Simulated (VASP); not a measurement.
# Ti (Amm2) in VASP: further runs, part 2 of 2

VASP 6.6.1. The steps go on from the part before.

### Step 4. Single point, LDA (atoms displaced along a vibrational mode, the cell strained)

The input, INCAR:

```
  PREC = Accurate
  ENCUT = 520
  EDIFF = 1E-6
  ISMEAR = 0
  SIGMA = 0.15
  LREAL = F
  LASPH = T
  NELM = 60
  ALGO = Fast
  ISIF = 2
  LWAVE = F
  LCHARG = T
  LELF = T
  LVHAR = T
  NBANDS = 25
```

The input, KPOINTS:

```
Automatic mesh
0
Gamma
  12 12 14
```

The input, POSCAR:

```
Ti
1.0
    4.3397817234      0.0000000000      0.0000000000
   -2.1698908617      3.7583612193      0.0000000000
    0.0000000000      0.0000000000      2.7011782941
Ti
3
Direct
   -0.0170310266     -0.0340620533      0.0000000000
    0.3418488466      0.6836976933      0.5000000000
    0.6751821800      0.3503643600      0.5000000000
```

Potentials or basis: VASP PAW LDA potentials, release 64 (Ti_sv).

Command:

```sh
$ cat potpaw_LDA.64/Ti_sv/POTCAR > POTCAR
$ mpirun -np 1 vasp_std > vasp.out
```

OUTCAR:

```text
PREC = Accurate
   ENCUT = 520
   EDIFF = 1E-6
   ISMEAR = 0
   LREAL = F
   LASPH = T
   NELM = 60
   ISIF = 2

 ion  position               nearest neighbor table
   1  0.983  0.966  0.000-   3 2.68   3 2.68   2 2.77   2 2.77   2 2.77   2 2.77
   2  0.342  0.684  0.500-   3 2.51   3 2.51   3 2.51   1 2.77   1 2.77   1 2.77   1 2.77
   3  0.675  0.350  0.500-   2 2.51   2 2.51   2 2.51   1 2.68   1 2.68

  LATTYP: Found a hexagonal cell.
 ALAT       =     4.3397817234
 C/A-ratio  =     0.6224226162

  Lattice vectors:

 A1 = (   4.3397817234,   0.0000000000,   0.0000000000)
 A2 = (  -2.1698908617,   3.7583612193,   0.0000000000)
 A3 = (   0.0000000000,   0.0000000000,   2.7011782941)

Analysis of symmetry for initial positions (statically):
=====================================================================
 Subroutine PRICEL returns:
 Original cell was already a primitive cell.

 Routine SETGRP: Setting up the symmetry group for a
 hexagonal supercell.

 Subroutine GETGRP returns: Found  4 space group operations
 (whereof  4 operations were pure point group operations)
 out of a pool of 24 trial point group operations.

The static configuration has the point symmetry C_2v.
[... 163 lines left out ...]

 E-fermi :   9.8492     XC(G=0): -12.5997

 val. band max:        9.8478100754   @ k =   0.3333   0.3333   0.1429
 cond. band min:       9.8532434269   @ k =   0.3333   0.3333   0.2857
 fundamental gap:      0.0054333515
 Fermi energy:         9.8492096072

 k-point     1 :       0.0000    0.0000    0.0000
  band No.  band energies     occupation
      1     -46.0594      2.00000
      2     -45.7766      2.00000
      3     -45.5348      2.00000
      4     -22.9613      2.00000
      5     -22.9511      2.00000
      6     -22.6980      2.00000
[... 661 lines left out ...]
     24      12.6262      0.00000
     25      12.7581      0.00000

 [... further k-points ...]

------------------------ aborting loop because EDIFF is reached ----------------------------------------

  FORCE on cell =-STRESS in cart. coord.  units (eV):
  Direction    XX          YY          ZZ          XY          YZ          ZX
  --------------------------------------------------------------------------------------
  -------------------------------------------------------------------------------------
  Total        3.2774899      3.5505551      3.0987212      0.0000000      0.0000000      0.0000000
  in kB      119.1879339    129.1181178    112.6868999      0.0000000      0.0000000      0.0000000
  external PRESSURE =     120.3309839 kB  Pullay stress =       0.0000000 kB

 VOLUME and BASIS-vectors are now :
 -----------------------------------------------------------------------------
  energy-cutoff  :      520.00
  volume of cell :       44.06
      direct lattice vectors                 reciprocal lattice vectors
     4.339781723  0.000000000  0.000000000     0.230426336  0.133036707  0.000000000
    -2.169890862  3.758361219  0.000000000     0.000000000  0.266073414  0.000000000
     0.000000000  0.000000000  2.701178294     0.000000000  0.000000000  0.370208809

 POSITION                                       TOTAL-FORCE (eV/Angst)
 -----------------------------------------------------------------------------------
      2.16989      3.63034      0.00000        -0.000000      1.184129      0.000000
     -0.00000      2.56958      1.35059         0.000000     -0.403521      0.000000
      2.16989      1.31680      1.35059         0.000000     -0.780608      0.000000
 -----------------------------------------------------------------------------------
    total drift:                               -0.000001      0.001535      0.000000

  FREE ENERGIE OF THE ION-ELECTRON SYSTEM (eV)
  ---------------------------------------------------
  free  energy   TOTEN  =       -25.5186988987 eV

  energy  without entropy=      -25.4891842830  energy(sigma->0) =      -25.50394159
```

OSZICAR:

```text
N       E                     dE             d eps       ncg     rms          rms(c)
DAV:   1     0.423756879838E+03    0.42376E+03   -0.18043E+04 17208   0.183E+03
DAV:   2     0.213158304974E+02   -0.40244E+03   -0.39518E+03 17327   0.522E+02
DAV:   3    -0.246530881503E+02   -0.45969E+02   -0.44699E+02 31448   0.148E+02
[... 34 lines left out ...]
RMM:  38    -0.255186975477E+02   -0.82170E-06   -0.17639E-05 15842   0.163E-02    0.967E-03
RMM:  39    -0.255186981589E+02   -0.61126E-06   -0.15352E-05 15649   0.155E-02    0.102E-02
RMM:  40    -0.255186985567E+02   -0.39780E-06   -0.13019E-05 14700   0.147E-02    0.106E-02
RMM:  41    -0.255186987968E+02   -0.24005E-06   -0.11423E-05 14432   0.141E-02    0.110E-02
RMM:  42    -0.255186988987E+02   -0.10189E-06   -0.99404E-06 13699   0.135E-02
   1 F= -.25518699E+02 E0= -.25503942E+02  d E =-.295146E-01
```

stdout:

```text
POSCAR found type information on POSCAR Ti
 POSCAR found :  1 types and       3 ions
 scaLAPACK will be used
 LDA part: xc-table for (Slater(with rela. corr.)+CA(PZ))
 , standard interpolation
 POSCAR, INCAR and KPOINTS ok, starting setup
 FFT: planning ... GRIDC
 FFT: planning ... GRID_SOFT
 FFT: planning ... GRID
 WAVECAR not read
 entering main loop
WARNING in EDDRMM: call to ZHEGV failed, returncode =   8  4     24
WARNING in EDDRMM: call to ZHEGV failed, returncode =   6  3     10
WARNING in EDDRMM: call to ZHEGV failed, returncode =   8  4     11
WARNING in EDDRMM: call to ZHEGV failed, returncode =   8  4      9
WARNING in EDDRMM: call to ZHEGV failed, returncode =   8  4     10
WARNING in EDDRMM: call to ZHEGV failed, returncode =   8  4      7
WARNING in EDDRMM: call to ZHEGV failed, returncode =   6  3     21
WARNING in EDDRMM: call to ZHEGV failed, returncode =   8  4     23
WARNING in EDDRMM: call to ZHEGV failed, returncode =   8  4      7
WARNING in EDDRMM: call to ZHEGV failed, returncode =   6  3     20
[... 13 lines left out ...]
WARNING in EDDRMM: call to ZHEGV failed, returncode =   8  4      5
WARNING in EDDRMM: call to ZHEGV failed, returncode =   8  4     14
WARNING in EDDRMM: call to ZHEGV failed, returncode =   6  3      4
WARNING in EDDRMM: call to ZHEGV failed, returncode =   6  3      9
WARNING in EDDRMM: call to ZHEGV failed, returncode =   8  4     21
WARNING in EDDRMM: call to ZHEGV failed, returncode =   8  4     15
WARNING in EDDRMM: call to ZHEGV failed, returncode =   8  4      8
WARNING in EDDRMM: call to ZHEGV failed, returncode =   8  4     10
WARNING in EDDRMM: call to ZHEGV failed, returncode =   8  4     23
WARNING in EDDRMM: call to ZHEGV failed, returncode =   8  4     11
```

Wall time 8.4 min (1 thread of Intel Xeon 6975P-C (Granite Rapids), shared host); peak memory 0.36 GiB.

Results:

- Free energy: -25.5187 eV
- Pressure: 12.0 GPa
- Largest force: 1.184 eV/Å
- Band gap on the k mesh: zero (bands 18 and 19 overlap by 0.52 eV)

Forces on the atoms (eV/Å):
```
Ti   0.000  1.184  0.000
Ti   0.000 -0.404  0.000
Ti   0.000 -0.781  0.000
```

Stress tensor (GPa, compression positive):
```
11.92  0.00  0.00
 0.00 12.91  0.00
 0.00  0.00 11.27
```

Levels at points of the mesh, in eV from the Fermi level:
| k point | band 15 | band 16 | band 17 | band 18 | band 19 | band 20 | band 21 | band 22 |
| --- | --- | --- | --- | --- | --- | --- | --- | --- |
| (0.00, 0.00, 0.00) | -0.82 | -0.81 | -0.49 | -0.48 | 0.08 | 0.91 | 1.46 | 1.57 |
| (0.50, 0.00, 0.00) | -3.01 | -0.92 | -0.52 | -0.38 | 0.12 | 0.71 | 1.01 | 1.78 |
| (0.00, 0.50, 0.00) | -2.97 | -0.88 | -0.81 | -0.26 | 0.35 | 0.71 | 1.01 | 1.86 |
| (0.00, 0.00, 0.50) | -2.12 | -1.97 | -1.93 | -1.55 | 1.20 | 1.22 | 1.47 | 1.47 |
| (0.50, 0.00, 0.50) | -2.12 | -1.58 | -0.69 | -0.68 | 0.32 | 1.01 | 1.30 | 1.50 |
| (0.00, 0.50, 0.50) | -2.13 | -1.45 | -0.73 | -0.66 | 0.42 | 0.91 | 1.16 | 1.40 |

Caveat: the cell differs from its parent crystal (atoms displaced along a vibrational mode, the cell strained); the cell stands under pressure; forces of over 1 eV/Å act on the atoms, so gaps and moduli don't describe the material at rest.

### Step 5. The runs side by side

| cell | gap on the mesh (eV) | pressure (GPa) | largest force (eV/Å) |
| --- | --- | --- | --- |
| a = 4.525, b = 4.525, c = 2.817 Å, angles 90.0, 90.0, 120.0°, 3 atoms, atomic positions A | none | -3.8 | 1.32 |
| a = 4.525, b = 4.525, c = 2.817 Å, angles 90.0, 90.0, 120.0°, 3 atoms, atomic positions B | none | -5.0 | 0.71 |
| a = 4.340, b = 4.340, c = 2.701 Å, angles 90.0, 90.0, 120.0°, 3 atoms, atomic positions B | none | 12.0 | 1.18 |

Alike in all rows: task single point; level LDA; potentials or basis VASP PAW LDA potentials, release 64 (Ti_sv); no spin polarisation; k mesh 12 × 12 × 14; cutoff (eV) 520; smearing gaussian 0.15 eV.

Caveats: the cell stands under tension (at least some runs); forces of over 1 eV/Å act on the atoms, so gaps and moduli don't describe the material at rest (at least some runs); the cell stands under pressure (at least some runs).

Total energies depend on the potentials used, so only differences within one code and one set of settings carry meaning.
